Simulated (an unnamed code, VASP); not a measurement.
## W: VASP beside the unnamed code

```
W
1.0
     3.18342    0.00000    0.00000
     0.00000    3.18342    0.00000
     0.00000    0.00000   25.55030
W
7
Direct
  0.00000 0.00000 0.31311
  0.50000 0.50000 0.37541
  0.00000 0.00000 0.43770
  0.50000 0.50000 0.50000
  0.00000 0.00000 0.56230
  0.50000 0.50000 0.62459
  0.00000 0.00000 0.68689
```

Alike in both runs: task single point; functional PBE; k mesh 11 × 11 × 1; occupations fermi-dirac, width 0.08 eV; no spin polarisation.

|  | VASP | unnamed code |
| --- | --- | --- |
| version | VASP 6.6.1 | unnamed code |
| potentials or method | VASP PAW PBE potentials, release 64 (W_sv) | PAW with the unnamed code's default frozen-core files, scalar-relativistic |
| plane-wave cutoff (eV) | 520 | 420 |
| valence electrons in the cell | 98 | 98 |

The unnamed code gave:

* rms of the force components (eV/Å): 0.744

Q: Estimate VASP's values.

A: rms of the force components (eV/Å): 0.740.

Atom by atom the forces differ by 0.010 eV/Å (rms over components). The functional is the same, so the differences come from potentials, cutoffs and numerics.

Neither program's run includes spin-orbit coupling.

Time and hardware:

|  | VASP | unnamed code |
| --- | --- | --- |
| wall time | not given | 13 s |
| run on | 1 core | 3 threads |
| processor | Intel Xeon Platinum 8259CL (Skylake/Cascade Lake) | Arm Neoverse V2 |
| launch command | `mpirun -np 1 vasp_std > vasp.out` | `dft run input.yaml --threads 3 --pin off --max-ram 8192MiB --backend cpu --events-out ev --progress --plain --runs-dir out` |

Each time is that of a single run on a shared host, so it is rough. A time includes anything else that the run computed. The unnamed code was a development build. These times show the scale of the cost.
